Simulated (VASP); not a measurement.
**LaC: single point with PBE**

LaC:

```
La C
1.0
     0.00000    2.71833    2.71833
     2.71833    0.00000    2.71833
     2.71833    2.71833    0.00000
La C
1 1
Direct
  0.50000 0.50000 0.50000
  0.00000 0.00000 0.00000
```

| Item | Value |
| --- | --- |
| Program | VASP 6.6.1 |
| Task | single point |
| Functional | PBE |
| Potentials or basis | VASP PAW PBE potentials, release 64 (La, C) |
| Cutoff | 600 eV |
| k mesh | 12 × 12 × 12 |
| Occupations | gaussian, width 0.05 eV |
| Spin | no spin polarisation |

```json
{"Pressure": "-0.2 GPa", "Band gap on the k mesh": "zero (an odd number of electrons rules out a gap without spin polarisation)"}
```

Levels at points of the mesh, in eV from the Fermi level:
```tsv
k point	band 5	band 6	band 7	band 8	band 9	band 10	band 11	band 12
(0.00, 0.00, 0.00)	-8.66	0.51	0.51	0.51	2.71	2.71	2.71	3.09
(0.50, 0.00, 0.00)	-6.66	-2.61	-1.32	-1.32	3.26	3.52	3.52	3.97
(0.50, 0.50, 0.00)	-8.59	0.09	0.62	0.69	0.69	3.64	3.71	3.83
```

Run time: 38 s on 1 thread of Intel(R) Xeon(R) Processor (Emerald Rapids), on a shared host, peak memory 0.23 GiB.

Caveat: spin-orbit coupling is left out, which moves the levels of the heavy elements; an odd number of electrons without spin polarisation forces a metal; a magnetic or distorted state may lie lower.
